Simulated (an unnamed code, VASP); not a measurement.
**One calculation of Pd, two programs**

```
CELL_PARAMETERS angstrom
4.36466 0.00000 0.00000
-2.18233 3.77991 0.00000
0.00000 0.00000 2.67554
ATOMIC_POSITIONS crystal
Pd 0.00000 0.00000 0.00000
Pd 0.33333 0.66667 0.50000
Pd 0.66667 0.33333 0.50000
```

Alike in both runs: task relaxation of cell and atoms; functional BLYP; k mesh 8 × 8 × 12; occupations fermi-dirac, width 0.1 eV; no spin polarisation.

|  | VASP | unnamed code |
| --- | --- | --- |
| version | VASP 6.6.1 | unnamed code |
| potentials or method | VASP PAW PBE potentials, release 64 (Pd) | plane waves (420 eV) with PAW, scalar-relativistic |
| plane-wave cutoff (eV) | 600 | 420 |
| valence electrons in the cell | 30 | 54 |

```tsv
	VASP	unnamed code	unnamed code less VASP
relaxed volume (Å³/atom)	16.76	16.73	-0.028
relaxed length of the cell vector where the two differ most in proportion (Å)	2.735	2.734	-0.0018
```

VASP's potentials were made for PBE, not for BLYP. VASP's potentials hold 30 valence electrons a cell and the unnamed code's 54, so a difference there can come from the potentials and not from the codes.
